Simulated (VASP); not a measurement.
# W2Br2F (P6/mmm) in VASP: single point with PBE

Aim: the single point of W2Br2F with PBE.

All numbers are computed with VASP 6.6.1; they aren't measurements. Logs are shortened: lines on timing, memory, paths and dates and some standing lists are left out, and cuts for length are marked.

## 1. The cell of the first run

It takes space group P6/mmm (No. 191, hexagonal). The conventional cell has a = 4.984 Å, b = 4.984 Å, c = 6.514 Å, α = 90.00°, β = 90.00°, γ = 120.00°. Within 2.2 Å of W (site symmetry 6mm) lie 1 F at 1.69 Å. Within 3.8 Å of Br (site symmetry -6m2) lie 3 Br at 2.88 Å and 3 F at 2.88 Å and 6 W at 3.34 Å. Within 2.2 Å of F (site symmetry 6/mmm) lie 2 W at 1.69 Å.

The cell was generated, and may not be a known phase.

## 2. Single point, PBE

Contents of INCAR:

```
PREC     = Accurate       # precision mode
ENCUT    = 600            # plane-wave cutoff, eV
EDIFF    = 1E-6           # SCF threshold, eV
ISMEAR   = 0              # smearing method
SIGMA    = 0.1            # smearing width, eV
LREAL    = F              # projectors in reciprocal space
LASPH    = T              # aspherical terms in the spheres
NELM     = 120            # most SCF steps
ALGO     = Normal         # electronic algorithm
ISIF     = 2              # what is computed and relaxed
LWAVE    = F              # write WAVECAR
LCHARG   = F              # write CHGCAR
GGA      = PE             # functional
NBANDS   = 32             # bands
GGA_COMPAT= F
```

Contents of KPOINTS:

```
Automatic mesh
0
Gamma
  6 6 4
```

Contents of POSCAR:

```
W2Br2F
1.0
    4.9840690800      0.0000000000      0.0000000000
   -2.4920345400      4.3163304400      0.0000000000
    0.0000000000      0.0000000000      6.5144348400
W Br F
2 2 1
Direct
    0.0000000000      0.0000000000      0.2592106700
    0.0000000000      0.0000000000      0.7407893300
    0.3333333300      0.6666666700      0.0000000000
    0.6666666700      0.3333333300      0.0000000000
    0.0000000000      0.0000000000      0.0000000000
```

Potentials or basis: VASP PAW PBE potentials, release 64 (W_sv, Br, F).

On the command line:

```
> cat potpaw_PBE.64/W_sv/POTCAR potpaw_PBE.64/Br/POTCAR potpaw_PBE.64/F/POTCAR > POTCAR
> mpirun -np 1 vasp_std > vasp.out
```

OUTCAR:

```text
PREC = Accurate
   ENCUT = 600
   EDIFF = 1E-6
   ISMEAR = 0
   LREAL = F
   LASPH = T
   NELM = 120
   ISIF = 2
   GGA = PE

 ion  position               nearest neighbor table
   1  0.000  0.000  0.259-   5 1.69   2 3.14   2 3.38
   2  0.000  0.000  0.741-   5 1.69   1 3.14   1 3.38
   3  0.333  0.667  0.000-
   4  0.667  0.333  0.000-
   5  0.000  0.000  0.000-   1 1.69   2 1.69

  LATTYP: Found a hexagonal cell.
 ALAT       =     4.9840690800
 C/A-ratio  =     1.3070514745

  Lattice vectors:

 A1 = (   4.9840690800,   0.0000000000,   0.0000000000)
 A2 = (  -2.4920345400,   4.3163304400,   0.0000000000)
 A3 = (   0.0000000000,   0.0000000000,   6.5144348400)

Analysis of symmetry for initial positions (statically):
=====================================================================
 Subroutine PRICEL returns:
 Original cell was already a primitive cell.

 Routine SETGRP: Setting up the symmetry group for a
 hexagonal supercell.

 Subroutine GETGRP returns: Found 24 space group operations
 (whereof 24 operations were pure point group operations)
 out of a pool of 24 trial point group operations.

The static configuration has the point symmetry D_6h.

Analysis of symmetry for dynamics (positions and initial velocities):
=====================================================================
 Subroutine PRICEL returns:
 Original cell was already a primitive cell.

 Routine SETGRP: Setting up the symmetry group for a
 hexagonal supercell.

 Subroutine GETGRP returns: Found 24 space group operations
 (whereof 24 operations were pure point group operations)
 out of a pool of 24 trial point group operations.

The dynamic configuration has the point symmetry D_6h.

 Subroutine INISYM returns: Found 24 space group operations
 (whereof 24 operations are pure point group operations),
 and found     1 'primitive' translations

----------------------------------------------------------------------------------------

                                     Primitive cell

  volume of cell :     140.1443

[... 84 lines left out ...]
   ISPIN  =      1    spin polarized calculation?
   LNONCOLLINEAR =      F non collinear calculations
   LSORBIT =      F    spin-orbit coupling
   LASPH  =      T    aspherical Exc in radial PAW
   ENCUT  =  600.0 eV  44.10 Ry    6.64 a.u.   9.95  9.95 13.01*2*pi/ulx,y,z
   NELM   =    120;   NELMIN=  2; NELMDL= -5     # of ELM steps
   EDIFF  = 0.1E-05   stopping-criterion for ELM
   LREAL  =      F    real-space projection
   EDIFFG = 0.1E-04   stopping-criterion for IOM
   NSW    =      0    number of steps for IOM
   IBRION =     -1    ionic relax: 0-MD 1-quasi-New 2-CG
   NFREE  =      0    steps in history (QN), initial steepest desc. (CG)
   ISIF   =      2    stress and relaxation
   ISYM   =      2    0-nonsym 1-usesym 2-fastsym
   POTIM  = 0.5000    time-step for ionic-motion
   TEBEG  =    0.0;   TEEND  =   0.0 temperature during run
   PSTRESS=    0.0 pullay stress
   NELECT =      49.0000    total number of electrons
   NUPDOWN=      -1.0000    fix difference up-down
   EMIN   =  10.00;   EMAX   =-10.00  energy-range for DOS
   EFERMI =   0.00;   METHOD = LEGACY
   ISMEAR =     0;   SIGMA  =   0.10  broadening in eV -4-tet -1-fermi 0-gaus
   EFERMI_NEDOS =   21; number of points for ismear=-14 and -15
   IALGO  =     38    algorithm
   IMIX   =      4    mixing-type and parameters
     AMIX     =   0.40;   BMIX     =  1.00
     AMIX_MAG =   1.60;   BMIX_MAG =  1.00
  volume/ion in A,a.u.               =      28.03       189.15
  Fermi-wavevector in a.u.,A,eV,Ry     =   1.153316  2.179451 18.097627  1.330138
  Thomas-Fermi vector in A             =   2.289961
   LORBIT       =      0    0 simple, 1 ext, 2 COOP (PROOUT), +10 PAW based schemes
   GGA     = PE    functional components
   LHFCALC =     F    Hartree Fock is set to
   AEXX    =    0.0000 exact exchange contribution
   IVDW    =     0    specifies the selected vdW correction
   LEPSILON=     F    determine dielectric tensor
   LRPA    =     F    only Hartree local field effects (RPA)
 non-spin polarized calculation
 Gauss-broadening in eV      SIGMA  =   0.10
  energy-cutoff  :      600.00
  volume of cell :      140.14
 maximum number of plane-waves:      4710
 NGX is ok and might be reduce to    40

 number of electron      49.0000001 magnetization

 Free energy of the ion-electron system (eV)
  ---------------------------------------------------
  ext. energy  EPLUGINS =         0.00000000
  ---------------------------------------------------
  free energy    TOTEN  =       -17.33665287 eV

  energy without entropy =      -17.26147319  energy(sigma->0) =      -17.29906303

 E-fermi :   2.7860     XC(G=0):  -8.8083

 val. band max:        2.7839592310   @ k =   0.1667   0.0000   0.2500
 cond. band min:       2.7906885350   @ k =   0.5000   0.0000   0.2500
 fundamental gap:      0.0067293040
 Fermi energy:         2.7859736664

 k-point     1 :       0.0000    0.0000    0.0000
  band No.  band energies     occupation
      1     -72.1683      2.00000
      2     -72.1588      2.00000
      3     -37.7024      2.00000
      4     -36.9868      2.00000
      5     -36.2025      2.00000
      6     -36.2025      2.00000
[... 724 lines left out ...]
     31       4.7948      0.00000
     32       6.7364      0.00000

------------------------ aborting loop because EDIFF is reached ----------------------------------------

  FORCE on cell =-STRESS in cart. coord.  units (eV):
  Direction    XX          YY          ZZ          XY          YZ          ZX
  --------------------------------------------------------------------------------------
  -------------------------------------------------------------------------------------
  Total        3.4628422      3.4628422     27.7372593      0.0000000      0.0000000     -0.0000000
  in kB       39.5883863     39.5883864    317.1017554      0.0000000      0.0000000     -0.0000000
  external PRESSURE =     132.0928427 kB  Pullay stress =       0.0000000 kB

 VOLUME and BASIS-vectors are now :
 -----------------------------------------------------------------------------
  energy-cutoff  :      600.00
  volume of cell :      140.14
      direct lattice vectors                 reciprocal lattice vectors
     4.984069080  0.000000000  0.000000000     0.200639274  0.115839139  0.000000000
    -2.492034540  4.316330440  0.000000000     0.000000000  0.231678277  0.000000000
     0.000000000  0.000000000  6.514434840     0.000000000  0.000000000  0.153505258

 POSITION                                       TOTAL-FORCE (eV/Angst)
 -----------------------------------------------------------------------------------
      0.00000      0.00000      1.68861         0.000000     -0.000000     11.884762
      0.00000      0.00000      4.82582         0.000000      0.000000    -11.884762
     -0.00000      2.87755      0.00000         0.000000     -0.000000     -0.000000
      2.49203      1.43878      0.00000        -0.000000     -0.000000      0.000000
      0.00000      0.00000      0.00000         0.000000     -0.000000     -0.000000
 -----------------------------------------------------------------------------------
    total drift:                               -0.000000      0.000000     -0.000000

  FREE ENERGIE OF THE ION-ELECTRON SYSTEM (eV)
  ---------------------------------------------------
  free  energy   TOTEN  =       -17.3366528677 eV

  energy  without entropy=      -17.2614731900  energy(sigma->0) =      -17.29906303
```

OSZICAR:

```text
N       E                     dE             d eps       ncg     rms          rms(c)
DAV:   1     0.521198905526E+03    0.52120E+03   -0.27935E+04  1488   0.159E+03
DAV:   2     0.162479180913E+02   -0.50495E+03   -0.48583E+03  1568   0.419E+02
DAV:   3    -0.190488920052E+02   -0.35297E+02   -0.33485E+02  1784   0.102E+02
DAV:   4    -0.199856315366E+02   -0.93674E+00   -0.92702E+00  1456   0.165E+01
DAV:   5    -0.200052639248E+02   -0.19632E-01   -0.19612E-01  1720   0.236E+00    0.332E+01
DAV:   6    -0.177496445894E+02    0.22556E+01   -0.10938E+01  1576   0.207E+01    0.155E+01
DAV:   7    -0.177588887029E+02   -0.92441E-02   -0.41453E+00  1576   0.107E+01    0.108E+01
DAV:   8    -0.173391620070E+02    0.41973E+00   -0.81748E-01  1576   0.486E+00    0.188E+00
DAV:   9    -0.173369360531E+02    0.22260E-02   -0.61599E-02  1432   0.132E+00    0.297E-01
DAV:  10    -0.173364740198E+02    0.46203E-03   -0.40452E-03  1576   0.379E-01    0.105E-01
DAV:  11    -0.173366161038E+02   -0.14208E-03   -0.43925E-04  1528   0.107E-01    0.465E-02
DAV:  12    -0.173366439833E+02   -0.27879E-04   -0.72978E-05  1512   0.504E-02    0.135E-02
DAV:  13    -0.173366521178E+02   -0.81345E-05   -0.14527E-05  1472   0.222E-02    0.118E-02
DAV:  14    -0.173366532312E+02   -0.11134E-05   -0.43834E-06  1344   0.119E-02    0.270E-03
DAV:  15    -0.173366528677E+02    0.36358E-06   -0.85218E-07   976   0.624E-03
   1 F= -.17336653E+02 E0= -.17299063E+02  d E =-.751797E-01
```

stdout:

```text
POSCAR found type information on POSCAR W BrF
 POSCAR found :  3 types and       5 ions
 scaLAPACK will be used
 LDA part: xc-table for (Slater+PW92), standard interpolation
 POSCAR, INCAR and KPOINTS ok, starting setup
 FFT: planning ... GRIDC
 FFT: planning ... GRID_SOFT
 FFT: planning ... GRID
 WAVECAR not read
 entering main loop
```

It used 140 s of CPU time on 1 thread of Intel Xeon 8481C (shared host).

Results:

```
Free energy            : -17.3367 eV
Pressure               : 13.2 GPa
Largest force          : 11.885 eV/Å
Band gap on the k mesh : zero (an odd number of electrons rules out a gap without spin polarisation)
```

Forces in eV/Å, atoms in the order of the input:
```
W     0.000   0.000  11.885
W     0.000   0.000 -11.885
Br    0.000   0.000   0.000
Br    0.000   0.000   0.000
F     0.000   0.000   0.000
```

Caveat: the stress differs along the axes, from 4 to 32 GPa; spin-orbit coupling is left out, which moves the levels of the heavy elements; an odd number of electrons without spin polarisation forces a metal; a magnetic or distorted state may lie lower.
